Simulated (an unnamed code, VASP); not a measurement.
## One calculation of H3Pt2, two programs

The input INCAR:

```
SYSTEM = H3Pt2
PREC = Accurate
ENCUT = 570
EDIFF = 1E-7
ISMEAR = 0
SIGMA = 0.1
LREAL = .FALSE.
LASPH = .TRUE.
NELM = 120
ALGO = Normal
ISIF = 3
LWAVE = .FALSE.
LCHARG = .FALSE.
GGA = PE
IBRION = 2
NSW = 90
EDIFFG = -0.04
GGA_COMPAT = .FALSE.
NELMIN = 4
```

KPOINTS

```
Automatic mesh
0
G
  6 6 4
  0 0 0
```

POSCAR

```
H3Pt2
1.0
    3.7438247800      0.0000000000      0.0000000000
   -1.8719123900      3.2422473700      0.0000000000
    0.0000000000      0.0000000000      4.5680130100
H Pt
3 2
Direct
    0.0000000000      0.0000000000      0.0000000000
    0.3333333300      0.6666666700      0.3499253400
    0.6666666700      0.3333333300      0.6500746600
    0.3333333300      0.6666666700      0.8395121100
    0.6666666700      0.3333333300      0.1604878900
```

Input for the unnamed code:

```yaml
crystal:
  lattice:
    - [3.74382478, 0.0, 0.0]
    - [-1.87191239, 3.24224737, 0.0]
    - [0.0, 0.0, 4.56801301]
  atoms:
    - { symbol: H, position: [0.0, 0.0, 0.0] }
    - { symbol: H, position: [0.33333333, 0.66666667, 0.34992534] }
    - { symbol: H, position: [0.66666667, 0.33333333, 0.65007466] }
    - { symbol: Pt, position: [0.33333333, 0.66666667, 0.83951211] }
    - { symbol: Pt, position: [0.66666667, 0.33333333, 0.16048789] }
basis:
  ecutwfc: 420
kpoints:
  mp_grid: { grid: [6, 6, 4] }
hamiltonian:
  xc: pbe
scf:
  occupations: { method: gaussian, width: 0.1 }
  lower_state_search: "off"
output:
  forces: true
  stress: true
  eigenvalues: true
relax:
  adjacent_minimum: "off"
  f_tol: 0.04
  max_steps: 70
  cell: { stress_tol: 0.4 }
```

Change from the starting cell: species swapped into the Al3Cu2 type (P-3m1, No. 164).

Alike in both runs: task relaxation of cell and atoms; functional PBE; k mesh 6 × 6 × 4; occupations gaussian, width 0.1 eV; no spin polarisation.

|  | VASP | unnamed code |
| --- | --- | --- |
| version | VASP 6.6.1 | unnamed code |
| potentials or method | VASP PAW PBE potentials, release 64 (H, Pt_sv_GW), cutoff 570 eV | scalar-relativistic, plane waves, PAW |
| valence electrons in the cell | 39 | 39 |

```tsv
	VASP	unnamed code	unnamed code less VASP
gap on the k mesh at the Fermi level, each at its own relaxed structure (eV)	none	none	-
relaxed volume (Å³/atom)	8.41	10.90	+2.488
relaxed length of the cell vector where the two differ most in proportion (Å)	5.398	7.931	+2.5329
```

A gap of «none» marks a metal or a gap that the smearing closes. One of these differences is far larger than is usual between the two programs; its cause wasn't traced.

Neither program's run includes spin-orbit coupling. Noted on VASP's run: the volume moved by over 15 %.

Cost of the runs:

|  | unnamed code | VASP |
| --- | --- | --- |
| wall time | 66 s | not given |
| run on | 1 thread | 1 core |
| processor | Intel Xeon Platinum 8259CL (Skylake/Cascade Lake) | Intel Xeon 6975P-C (Granite Rapids) |
| launch command | `dft run input.yaml --threads 1 --pin off --max-ram 2560MiB --backend cpu --events-out ev --progress --plain --runs-dir out` | `mpirun -np 1 vasp_std > vasp.out` |

Each run was timed once on a host shared with other jobs, which can slow it. The unnamed code's time covers its whole relaxation, of 34 steps. The unnamed code was a development build.
